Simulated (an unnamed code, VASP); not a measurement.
**AlRu: VASP beside the unnamed code**

```
Ru Al
1.0
     0.00000    0.00000    3.00436
     3.00436   -3.00436    0.00000
     3.00436    3.00436    0.00000
Ru Al
2 2
Direct
  0.00000 0.00000 0.00000
  0.00000 0.50000 0.50000
  0.50000 0.50000 0.00000
  0.50000 0.00000 0.50000
```

Alike in both runs: task single point; functional PBE; k mesh 12 × 9 × 9; occupations fermi-dirac, width 0.1 eV; no spin polarisation.

|  | VASP | unnamed code |
| --- | --- | --- |
| version | VASP 6.6.1 | unnamed code |
| potentials or method | VASP PAW PBE potentials, release 64 (Ru_pv, Al), cutoff 520 eV | all-electron LAPW, scalar-relativistic |

|  | VASP | unnamed code | unnamed code less VASP |
| --- | --- | --- | --- |
| pressure (GPa) | 0.0 | 0.0 | 0.00 |

The unnamed code ran all-electron here, and VASP with PAW potentials.

Run times:

- unnamed code: 53 s of wall time on 1 thread of an Intel Xeon Platinum 8488C (Sapphire Rapids), started by `dft run input.yaml --threads 1 --pin off --max-ram 3584MiB --backend cpu --events-out ev --progress --plain --runs-dir out`.

Each time is that of a single run on a host shared with other jobs, which can slow it. A run may also have computed things that aren't shown. The unnamed code was a development build. These times show the scale of the cost.
